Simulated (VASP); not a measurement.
Wanted: the native input for a VASP 6.6.1 run.

```yaml
Task: single point
Functional: PBE
Potentials_or_basis: VASP PAW PBE potentials, release 64 (Pb_d)
Cutoff: 500 eV
k_mesh: 17 × 17 × 9
Occupations: methfessel-paxton, width 0.05 eV
Spin: no spin polarisation
Dipole_correction: no
Further_INCAR_settings: ALGO = Normal; EDIFF = 1e-06; NBANDS = 21
```

The structure of Pb lies in POSCAR:

```
Pb
1.0
    3.4800000000      0.0000000000      0.0000000000
   -1.7400000000      3.0137684052      0.0000000000
    0.0000000000      0.0000000000      5.5900000000
Pb
2
Direct
    0.6666666667      0.3333333333      0.7500000000
    0.3333333333      0.6666666667      0.2500000000
```

This isn't the form of Pb at room conditions, which is fcc.

These files were run (other wordings do the same):

INCAR

```
SYSTEM = Pb
ALGO = Normal ; EDIFF = 1E-6
ENCUT = 500 ; GGA = PE
GGA_COMPAT = .FALSE. ; ISIF = 2
ISMEAR = 1 ; LASPH = .TRUE.
LCHARG = .TRUE. ; LELF = .TRUE.
LREAL = .FALSE. ; LVHAR = .TRUE.
LWAVE = .FALSE. ; NBANDS = 21
NELM = 120 ; PREC = Accurate
SIGMA = 0.05
```

KPOINTS

```
k-points
0
G
  17 17 9
  0 0 0
```

Potentials or basis: VASP PAW PBE potentials, release 64 (Pb_d).

Run with:

```bash
$ cat potpaw_PBE.64/Pb_d/POTCAR > POTCAR
$ mpirun -np 1 vasp_std > vasp.out
```

It gave:

```yaml
Pressure: 3.9 GPa
Band_gap_on_the_k_mesh: zero (bands 14 and 15 overlap by 7.59 eV)
```

Caveat: the cell stands under pressure; spin-orbit coupling is left out, which moves the levels of the heavy elements.

Run time: 2.2 min on 1 thread of AMD EPYC 7R13 Processor (Zen 3), with other jobs on the host, peak memory 0.25 GiB.
